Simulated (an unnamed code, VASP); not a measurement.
## Two plane-wave programs on MgS

```
CELL_PARAMETERS angstrom
0.00000 2.56485 2.56485
2.56485 0.00000 2.56485
2.56485 2.56485 0.00000
ATOMIC_POSITIONS crystal
Mg 0.00000 0.00000 0.00000
S 0.50000 0.50000 0.50000
```

Alike in both runs: task single point; functional LDA; k mesh 8 × 8 × 8; occupations gaussian, width 0.02 eV; no spin polarisation.

```csv
,VASP,unnamed code
version,VASP 6.6.1,unnamed code
potentials or method,"VASP PAW LDA potentials, release 64 (Mg, S), cutoff 600 eV","scalar-relativistic, plane waves, PAW"
valence electrons in the cell,8,16
```

```tsv
	VASP	unnamed code	unnamed code less VASP
gap on the k mesh at the Fermi level (eV)	2.65	2.65	+0.001
least direct gap on the mesh (eV)	3.84	3.82	-0.013
pressure (GPa)	-0.6	0.0	+0.59
```

LDA's correlation is that of Perdew and Zunger in VASP and of Perdew and Wang (1992) in the unnamed code. VASP's potentials hold 8 valence electrons a cell and the unnamed code's 16, so a difference there can come from the potentials and not from the codes.

Time and hardware:

- unnamed code: 0.47 s of wall time on 4 threads of an Intel Xeon Platinum 8488C (Sapphire Rapids), started by `dft run input.yaml --threads 4 --pin off --max-ram 10240MiB --backend cpu --events-out ev --progress --plain --runs-dir out`.

Each time is that of a single run on a shared host, so it is rough. A run may also have computed things that aren't shown. The unnamed code was a development build.
